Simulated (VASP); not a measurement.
# TiO in VASP: single point with PBE

Aim: the single point of TiO with PBE.

All numbers are computed with VASP 6.6.1; they aren't measurements. Logs are shortened: lines on timing, memory, paths and dates and some standing lists are left out, and cuts for length are marked.

## Step 1: The cell of the first run

The cell holds a cluster in a box, 2 atoms: a = 10.000 Å, b = 10.000 Å, c = 10.000 Å, α = 90.00°, β = 90.00°, γ = 90.00°.

## Step 2: Single point, PBE, collinear spin

The input, INCAR:

```
  PREC = Accurate
  ENCUT = 520
  EDIFF = 1E-6
  ISMEAR = -1
  SIGMA = 0.05
  LREAL = F
  LASPH = T
  NELM = 200
  ALGO = Normal
  ISIF = 2
  LWAVE = F
  LCHARG = T
  ISPIN = 2
  MAGMOM = 2 0
  LORBIT = 11
  LMAXMIX = 4
  GGA = PE
  LELF = T
  LVHAR = T
  NBANDS = 20
  GGA_COMPAT = F
```

The input, KPOINTS:

```
Automatic mesh
0
Gamma
  1 1 1
```

The input, POSCAR:

```
TiO
1.0
   10.0000000000      0.0000000000      0.0000000000
    0.0000000000     10.0000000000      0.0000000000
    0.0000000000      0.0000000000     10.0000000000
Ti O
1 1
Direct
    0.0000000000      0.0000000000      0.0000000000
    0.0000000000      0.0000000000      0.1630000000
```

Potentials or basis: VASP PAW PBE potentials, release 64 (Ti_sv, O).

Run with:

```console
cat potpaw_PBE.64/Ti_sv/POTCAR potpaw_PBE.64/O/POTCAR > POTCAR
mpirun -np 1 vasp_gam > vasp.out
```

OUTCAR:

```text
PREC = Accurate
   ENCUT = 520
   EDIFF = 1E-6
   ISMEAR = -1
   LREAL = F
   LASPH = T
   NELM = 200
   ISIF = 2
   ISPIN = 2
   LORBIT = 11
   GGA = PE

 ion  position               nearest neighbor table
   1  0.000  0.000  0.000-   2 1.63
   2  0.000  0.000  0.163-   1 1.63

  LATTYP: Found a simple cubic cell.
 ALAT       =    10.0000000000

  Lattice vectors:

 A1 = (  10.0000000000,   0.0000000000,   0.0000000000)
 A2 = (   0.0000000000,  10.0000000000,   0.0000000000)
 A3 = (   0.0000000000,   0.0000000000,  10.0000000000)

Analysis of symmetry for initial positions (statically):
=====================================================================
 Subroutine PRICEL returns:
 Original cell was already a primitive cell.

 Routine SETGRP: Setting up the symmetry group for a
 simple cubic supercell.

 Subroutine GETGRP returns: Found  8 space group operations
 (whereof  8 operations were pure point group operations)
 out of a pool of 48 trial point group operations.

The static configuration has the point symmetry C_4v.

Analysis of symmetry for dynamics (positions and initial velocities):
=====================================================================
 Subroutine PRICEL returns:
 Original cell was already a primitive cell.

 Routine SETGRP: Setting up the symmetry group for a
 simple cubic supercell.

 Subroutine GETGRP returns: Found  8 space group operations
 (whereof  8 operations were pure point group operations)
 out of a pool of 48 trial point group operations.

The dynamic configuration has the point symmetry C_4v.

Analysis of structural, dynamic, and magnetic symmetry:
=====================================================================
 Subroutine PRICEL returns:
 Original cell was already a primitive cell.

 Routine SETGRP: Setting up the symmetry group for a
 simple cubic supercell.

 Subroutine GETGRP returns: Found  8 space group operations
 (whereof  8 operations were pure point group operations)
 out of a pool of 48 trial point group operations.

The overall configuration has the point symmetry C_4v.

 Subroutine INISYM returns: Found  8 space group operations
 (whereof  8 operations are pure point group operations),
 and found     1 'primitive' translations

----------------------------------------------------------------------------------------

[... 87 lines left out ...]
     AMIX     =   0.40;   BMIX     =  1.00
     AMIX_MAG =   1.60;   BMIX_MAG =  1.00
  volume/ion in A,a.u.               =     500.00      3374.17
  Fermi-wavevector in a.u.,A,eV,Ry     =   0.429041  0.810770  2.504511  0.184076
  Thomas-Fermi vector in A             =   1.396701
   LORBIT       =     11    0 simple, 1 ext, 2 COOP (PROOUT), +10 PAW based schemes
   GGA     = PE    functional components
   LHFCALC =     F    Hartree Fock is set to
   AEXX    =    0.0000 exact exchange contribution
   IVDW    =     0    specifies the selected vdW correction
   LEPSILON=     F    determine dielectric tensor
   LRPA    =     F    only Hartree local field effects (RPA)
 spin polarized calculation
  energy-cutoff  :      520.00
  volume of cell :     1000.00
 maximum number of plane-waves:     13481
 NGX is ok and might be reduce to    80

 number of electron      17.9999992 magnetization       2.0000235

 Free energy of the ion-electron system (eV)
  ---------------------------------------------------
  ext. energy  EPLUGINS =         0.00000000
  ---------------------------------------------------
  free energy    TOTEN  =       -12.44516317 eV

  energy without entropy =      -12.44503141  energy(sigma->0) =      -12.44509729

 E-fermi :  -3.4278     XC(G=0):  -1.0316

 val. band max:       -3.8754279274   @ k =   0.0000   0.0000   0.0000
 cond. band min:      -2.9811428618   @ k =   0.0000   0.0000   0.0000
 fundamental gap:      0.8942850656
 Fermi energy:        -3.4277918737

 spin component 1

 k-point     1 :       0.0000    0.0000    0.0000
  band No.  band energies     occupation
      1     -61.2764      1.00000
      2     -37.9174      1.00000
      3     -37.5855      1.00000
      4     -37.5853      1.00000
      5     -20.7418      1.00000
      6      -7.2584      1.00000
[... 12 lines left out ...]
     19       0.9774      0.00000
     20       1.0280      0.00000
 Fermi energy:        -3.4277918737

 spin component 2

 k-point     1 :       0.0000    0.0000    0.0000
  band No.  band energies     occupation
      1     -60.2584      1.00000
      2     -37.2992      1.00000
      3     -36.3528      1.00000
      4     -36.3528      1.00000
      5     -20.8885      1.00000
      6      -7.1805      1.00000
[... 12 lines left out ...]
     19       1.5341      0.00000
     20       1.6617      0.00000

------------------------ aborting loop because EDIFF is reached ----------------------------------------

  FORCE on cell =-STRESS in cart. coord.  units (eV):
  Direction    XX          YY          ZZ          XY          YZ          ZX
  --------------------------------------------------------------------------------------
  -------------------------------------------------------------------------------------
  Total       -0.0559282     -0.0559282     -0.3392355      0.0000000      0.0000000      0.0000000
  in kB       -0.0896069     -0.0896069     -0.5435154      0.0000000      0.0000000      0.0000000
  external PRESSURE =      -0.2409097 kB  Pullay stress =       0.0000000 kB

 VOLUME and BASIS-vectors are now :
 -----------------------------------------------------------------------------
  energy-cutoff  :      520.00
  volume of cell :     1000.00
      direct lattice vectors                 reciprocal lattice vectors
    10.000000000  0.000000000  0.000000000     0.100000000  0.000000000  0.000000000
     0.000000000 10.000000000  0.000000000     0.000000000  0.100000000  0.000000000
     0.000000000  0.000000000 10.000000000     0.000000000  0.000000000  0.100000000

 POSITION                                       TOTAL-FORCE (eV/Angst)
 -----------------------------------------------------------------------------------
      0.00000      0.00000      0.00000         0.000000     -0.000000      0.143862
      0.00000      0.00000      1.63000         0.000000      0.000000     -0.143862
 -----------------------------------------------------------------------------------
    total drift:                                0.000000      0.000000      0.000063

  FREE ENERGIE OF THE ION-ELECTRON SYSTEM (eV)
  ---------------------------------------------------
  free  energy   TOTEN  =       -12.4451631682 eV

  energy  without entropy=      -12.4450314134  energy(sigma->0) =      -12.44509729

 total charge

# of ion       s       p       d       tot
------------------------------------------
    1        2.248   6.050   2.225  10.523
    2        1.605   3.353   0.000   4.958
--------------------------------------------------
tot          3.853   9.403   2.225  15.481

 magnetization (x)

# of ion       s       p       d       tot
------------------------------------------
    1        0.149   0.001   1.011   1.160
    2        0.001  -0.114   0.000  -0.114
--------------------------------------------------
tot          0.149  -0.113   1.011   1.047
```

It took 4.5 min on 1 thread of Intel Xeon 8259CL, shared host; peak memory 1.3 GiB.

Results:

- Free energy: -12.4452 eV
- Largest force: 0.144 eV/Å
- Gap between the frontier levels: 0.89 eV
- Net moment: 2.00 μB per cell
- Site moments: Ti +1.16; O -0.11 μB
- Valence electrons inside the program's atomic spheres: Ti 10.52; O 4.96

Forces in eV/Å, atoms in the order of the input:
```
Ti   0.000  0.000  0.144
O    0.000  0.000 -0.144
```
